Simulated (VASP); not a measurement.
Here is a VASP 6.6.1 calculation.

Contents of INCAR:

```
SYSTEM = Ta2S2N
ALGO = Normal
DIPOL = 0.5 0.5 0.467
EDIFF = 1E-6
ENCUT = 520
GGA = PE
IDIPOL = 3
ISIF = 2
ISMEAR = 0
IVDW = 12
LASPH = .TRUE.
LCHARG = .FALSE.
LDIPOL = .TRUE.
LREAL = .FALSE.
LWAVE = .FALSE.
NBANDS = 28
NELM = 100
PREC = Accurate
SIGMA = 0.1
```

File KPOINTS:

```
k-points
0
G
  12 12 1
  0 0 0
```

Contents of POSCAR:

```
Ta2S2N
1.0
    3.2176863512      0.0000000000      0.0000000000
   -1.6088431756      2.7865981215      0.0000000000
    0.0000000000      0.0000000000     36.3714314288
Ta N S
2 1 2
Direct
    0.3333333333      0.6666666667      0.4992512937
    0.6666666667      0.3333333333      0.4355483186
    0.0000000000      0.0000000000      0.4673998062
    0.6666666667      0.3333333333      0.5437205398
    0.3333333333      0.6666666667      0.3910790726
```

Potentials or basis: VASP PAW PBE potentials, release 64 (Ta_pv, N, S).

Run with:

```sh
$ cat potpaw_PBE.64/Ta_pv/POTCAR potpaw_PBE.64/N/POTCAR potpaw_PBE.64/S/POTCAR > POTCAR
$ mpirun -np 1 vasp_std > vasp.out
```

(1) Predict the dispersion energy per atom.

(2) Predict the largest force.

(3) What does it give for the band gap on the k mesh?

## Answers

(1) -0.357 eV.

(2) 0.033 eV/Å.

(3) zero (an odd number of electrons rules out a gap without spin polarisation).

Caveat: the cell differs from its parent crystal (biaxial strain -0.020, then relaxed in part); spin-orbit coupling is left out, which moves the levels of the heavy elements; an odd number of electrons without spin polarisation forces a metal; a magnetic or distorted state may lie lower.

The PBE+D3(BJ) single point behind this (5 atoms in its input) took 8.7 min (wall time) on one MPI rank of AMD EPYC 7571. The host was shared, so the time is rough.
